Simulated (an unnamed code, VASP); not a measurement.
# Si2C3: VASP beside the unnamed code

```
CELL_PARAMETERS angstrom
2.81425 0.00011 0.00003
-1.40701 2.43494 -0.00057
0.00021 -0.00409 17.44898
ATOMIC_POSITIONS crystal
Si 0.00013 0.00022 0.42663
Si 0.00005 0.00016 0.92662
Si 0.99960 0.99994 0.07338
Si 0.00013 0.99968 0.57337
C 0.99981 0.00005 0.17688
C 0.00021 0.99988 0.67686
C 0.99995 0.00003 0.25001
C 0.00007 0.99992 0.74999
C 0.00000 0.00010 0.32314
C 0.00006 0.00002 0.82312
```

Change from the starting cell: cell x2, atoms moved at random (sigma 0.05 Å) and cell strained at random (1.5 %), then relaxed without symmetry.

Alike in both runs: functional PBE; k mesh 12 × 12 × 2; occupations gaussian, width 0.2 eV; no spin polarisation.

The unnamed code relaxed the structure, and its values are those at the end. VASP's run is a single point on that final structure, the one shown.

|  | VASP | unnamed code |
| --- | --- | --- |
| version | VASP 6.6.1 | unnamed code |
| potentials or method | VASP PAW PBE potentials, release 64 (Si, C) | scalar-relativistic, plane waves, PAW |
| plane-wave cutoff (eV) | 520 | 420 |
| valence electrons in the cell | 40 | 40 |

The unnamed code gave:

| Property | Result |
| --- | --- |
| gap on the k mesh at the Fermi level (eV) | none |
| pressure (GPa) | 0.0 |
| rms of the force components (eV/Å) | 0.002 |

Question: Estimate VASP's values.

Answer: gap on the k mesh at the Fermi level (eV): none; pressure (GPa): -0.1; rms of the force components (eV/Å): 0.013.

A gap of «none» marks a metal or a gap that the smearing closes.

Cost of the runs:

|  | VASP | unnamed code |
| --- | --- | --- |
| wall time | not given | 5.9 min |
| run on | 1 core | 1 thread |
| processor | AMD EPYC 9R45 (Zen 5) | Intel Xeon at 2.7 GHz |
| launch command | `mpirun -np 1 vasp_std > vasp.out` | `dft run input.yaml --threads 1 --pin off --max-ram 2560MiB --backend cpu --events-out ev --progress --plain --runs-dir out` |

Each time is that of a single run on a host shared with other jobs, which can slow it. The unnamed code's time covers its whole relaxation, of 6 steps. The unnamed code was a development build.
